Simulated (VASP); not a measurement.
B:

```
CELL_PARAMETERS angstrom
2.44920 1.41404 4.17472
-2.44920 1.41404 4.17472
0.00000 -2.82809 4.17472
ATOMIC_POSITIONS crystal
B 0.00997 0.65429 0.00997
B 0.00997 0.00997 0.65429
B 0.65429 0.00997 0.00997
B 0.34571 0.99003 0.99003
B 0.99003 0.34571 0.99003
B 0.99003 0.99003 0.34571
B 0.22057 0.63163 0.22057
B 0.22057 0.22057 0.63163
B 0.63163 0.22057 0.22057
B 0.36837 0.77943 0.77943
B 0.77943 0.36837 0.77943
B 0.77943 0.77943 0.36837
```

* Program: VASP 6.6.1
* Task: relaxation of cell and atoms
* Functional: LDA
* Potentials or basis: VASP PAW LDA potentials, release 64 (B)
* Cutoff: 600 eV
* k mesh: 9 × 9 × 9
* Occupations: gaussian, width 0.02 eV
* Spin: no spin polarisation

At the start: pressure -7.2 GPa; volume 7.23 Å³/atom.

Question: Where does the relaxation end?

Answer: Over 10 steps the energy falls by 5.4 meV/atom and the volume is 6.99 Å³/atom (-3.2 %); space group R-3m (No. 166, to 0.1 Å) before and after.

Step by step:
```csv
step,energy change (eV),largest force (eV/Å),pressure (GPa),volume (Å³)
1,0.0000,0.1853,-7.23,86.75
2,-0.0241,0.4528,5.07,82.72
3,-0.0570,0.2185,-0.48,84.42
4,-0.0626,0.1905,0.39,83.77
5,-0.0642,0.0803,0.10,83.97
6,-0.0649,0.0611,-0.05,83.92
7,-0.0652,0.0243,0.00,83.94
8,-0.0654,0.0029,0.00,83.94
9,-0.0654,0.0031,0.00,83.94
10,-0.0654,0.0013,0.00,83.94
```

Final structure:
```
B
1.0
     2.42134    1.39796    4.13285
    -2.42134    1.39796    4.13285
     0.00000   -2.79593    4.13285
B
12
Direct
  0.01048 0.65425 0.01048
  0.01048 0.01048 0.65425
  0.65425 0.01048 0.01048
  0.34575 0.98952 0.98952
  0.98952 0.34575 0.98952
  0.98952 0.98952 0.34575
  0.22151 0.62995 0.22151
  0.22151 0.22151 0.62995
  0.62995 0.22151 0.22151
  0.37005 0.77849 0.77849
  0.77849 0.37005 0.77849
  0.77849 0.77849 0.37005
```

The LDA cell relaxation behind this (12 atoms in its input) took 17 min of wall time on one MPI rank of Intel Xeon 8259CL. Command: `mpirun -np 1 vasp_std > vasp.out`. The host was shared with other jobs, which can slow a run.
